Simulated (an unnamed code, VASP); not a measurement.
## CaMg2 in VASP and in the unnamed code

File INCAR:

```
PREC = Accurate
ENCUT = 520
EDIFF = 1E-7
ISMEAR = -1
SIGMA = 0.1
LREAL = False
LASPH = True
NELM = 80
ALGO = Normal
ISIF = 2
LWAVE = False
LCHARG = False
NBANDS = 23
```

KPOINTS

```
regular mesh
0
Gamma
  4 4 4
```

Contents of POSCAR:

```
CaMg2
1.0
    6.0045540000      0.0000000000      0.0000000000
   -3.0022770000      5.2000960000      0.0000000000
    0.0000000000      0.0000000000      5.5348020000
Ca Mg
2 4
Direct
    0.3333333333      0.6666666667      0.5000000000
    0.6618590631      0.3237181262      0.5000000000
    0.6915410000      0.0000000000      0.0000000000
    0.0000000000      0.6915410000      0.0000000000
    0.3084590000      0.3084590000      0.0000000000
    0.0000000000      0.0000000000      0.5000000000
```

Input for the unnamed code:

```yaml
crystal:
  lattice:
    - [6.004554, 0.0, 0.0]
    - [-3.002277, 5.200096, 0.0]
    - [0.0, 0.0, 5.534802]
  atoms:
    - { symbol: Ca, position: [0.3333333333333333, 0.6666666666666666, 0.5] }
    - { symbol: Ca, position: [0.6618590631147322, 0.32371812622946444, 0.5] }
    - { symbol: Mg, position: [0.691541, 0.0, 0.0] }
    - { symbol: Mg, position: [0.0, 0.691541, 0.0] }
    - { symbol: Mg, position: [0.308459, 0.308459, 0.0] }
    - { symbol: Mg, position: [0.0, 0.0, 0.5] }
accuracy: medium
kpoints:
  mp_grid:
    grid: [4, 4, 4]
hamiltonian:
  xc: lda
scf:
  mixing:
    algorithm: broyden
    beta: 0.3
  occupations:
    method: fermi_dirac
    width: 0.1
output:
  forces: true
```

Alike in both runs: task single point; functional LDA; k mesh 4 × 4 × 4; occupations fermi-dirac, width 0.1 eV; no spin polarisation.

|  | VASP | unnamed code |
| --- | --- | --- |
| version | VASP 6.6.1 | unnamed code |
| potentials or method | VASP PAW LDA potentials, release 64 (Ca_sv, Mg) | plane waves, PAW |
| plane-wave cutoff (eV) | 520 | 420 |
| valence electrons in the cell | 28 | 60 |

|  | VASP | unnamed code | unnamed code less VASP |
| --- | --- | --- | --- |
| rms of the force components (eV/Å) | 0.044 | 0.043 | -0.0006 |

LDA's correlation is that of Perdew and Zunger in VASP and of Perdew and Wang (1992) in the unnamed code. Atom by atom the forces differ by 0.001 eV/Å (rms over components). VASP's potentials hold 28 valence electrons a cell and the unnamed code's 60, so a difference there can come from the potentials and not from the codes.
